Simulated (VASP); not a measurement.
PbSe: single point with LDA

PbSe:

```
Pb Se
1.0
     0.00000    3.02091    3.02091
     3.02091    0.00000    3.02091
     3.02091    3.02091    0.00000
Pb Se
1 1
Direct
  0.00000 0.00000 0.00000
  0.50000 0.50000 0.50000
```

```json
{"Program": "VASP 6.6.1", "Task": "single point", "Functional": "LDA", "Potentials or basis": "VASP PAW LDA potentials, release 64 (Pb_d, Se)", "Cutoff": "500 eV", "k mesh": "10 × 10 × 10", "Occupations": "gaussian, width 0.01 eV", "Spin": "no spin polarisation"}
```

- Pressure: 0.1 GPa
- Band gap on the k mesh: 0.03 eV

Levels at points of the mesh, in eV from the valence-band top:
```
           k point  band 6  band 7  band 8  band 9  band 10  band 11  band 12  band 13  band 14  band 15
(0.00, 0.00, 0.00)  -13.99   -6.36   -2.09   -2.09    -2.09     4.65     4.65     4.65     6.35     6.35
(0.50, 0.00, 0.00)  -12.82   -9.13   -1.63   -1.63     0.00     0.03     1.48     1.48     8.42    10.08
(0.50, 0.50, 0.00)  -12.38   -7.56   -5.39   -3.53    -3.53     3.41     5.62     5.62     6.07    11.39
```

Wall time 19 s on 1 thread of Intel Xeon 8481C, with other jobs on the host, peak memory 0.18 GiB.

Caveat: spin-orbit coupling is left out, which moves the levels of the heavy elements. A k mesh can miss the band edges.
